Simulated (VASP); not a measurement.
**Ag: single point with PBEsol**

Crystal: Ag.

```
CELL_PARAMETERS angstrom
0.00000 1.89184 1.89184
1.89184 0.00000 1.89184
1.89184 1.89184 0.00000
ATOMIC_POSITIONS crystal
Ag 0.00000 0.00000 0.00000
```

| Property | Result |
| --- | --- |
| Program | VASP 6.6.1 |
| Task | single point |
| Functional | PBEsol |
| Potentials or basis | VASP PAW PBE potentials, release 64 (Ag) |
| Cutoff | 500 eV |
| k mesh | 17 × 17 × 17 |
| Occupations | fermi-dirac, width 0.1 eV |
| Spin | no spin polarisation |

```json
{
 "Pressure": "43.4 GPa",
 "Band gap on the k mesh": "zero (an odd number of electrons rules out a gap without spin polarisation)"
}
```

Levels at points of the mesh, in eV from the Fermi level:
```csv
k point,band 3,band 4,band 5,band 6,band 7,band 8,band 9,band 10
"(0.00, 0.00, 0.00)",-5.96,-5.96,-4.40,-4.40,16.08,21.04,21.04,21.04
```

Wall time 17 s on 1 thread of Intel Xeon 8259CL, on a shared host, peak memory 0.14 GiB.

Caveat: the cell stands under pressure; the PAW data sets were made with another functional, which shifts forces and pressure a little.
